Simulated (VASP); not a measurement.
GaCo, 2 atoms in the cell. The structure is cubic, space group Pm-3m (No. 221). Conventional cell: a = 2.839 Å, b = 2.839 Å, c = 2.839 Å, α = 90.00°, β = 90.00°, γ = 90.00°. Within 3.2 Å of Ga (site symmetry m-3m) lie 8 Co at 2.46 Å and 6 Ga at 2.84 Å. Co (site symmetry m-3m) has 8 Ga at 2.46 Å and 6 Co at 2.84 Å within 3.2 Å. 

| Item | Value |
| --- | --- |
| Program | VASP 6.6.1 |
| Task | single point |
| Functional | PBEsol |
| Potentials or basis | VASP PAW PBE potentials, release 64 (Ga_d, Co) |
| Cutoff | 600 eV |
| k mesh | 8 × 8 × 8 |
| Occupations | gaussian, width 0.1 eV |
| Spin | no spin polarisation |
| Dipole correction | no |
| Further INCAR settings | ALGO = Normal; EDIFF = 1e-06; NBANDS = 18 |

Potentials or basis: VASP PAW PBE potentials, release 64 (Ga_d, Co).

Command:

```sh
$ cat potpaw_PBE.64/Ga_d/POTCAR potpaw_PBE.64/Co/POTCAR > POTCAR
$ mpirun -np 1 vasp_std > vasp.out
```

Hardware: 1 thread of Intel(R) Xeon(R) Processor (Emerald Rapids), on a shared host.

**Question.** Estimate the wall time of this run.

**Answer.** Wall time 15 s on 1 thread of Intel(R) Xeon(R) Processor (Emerald Rapids), on a shared host, peak memory 0.15 GiB. Counts: scf iterations 12, k points 35.
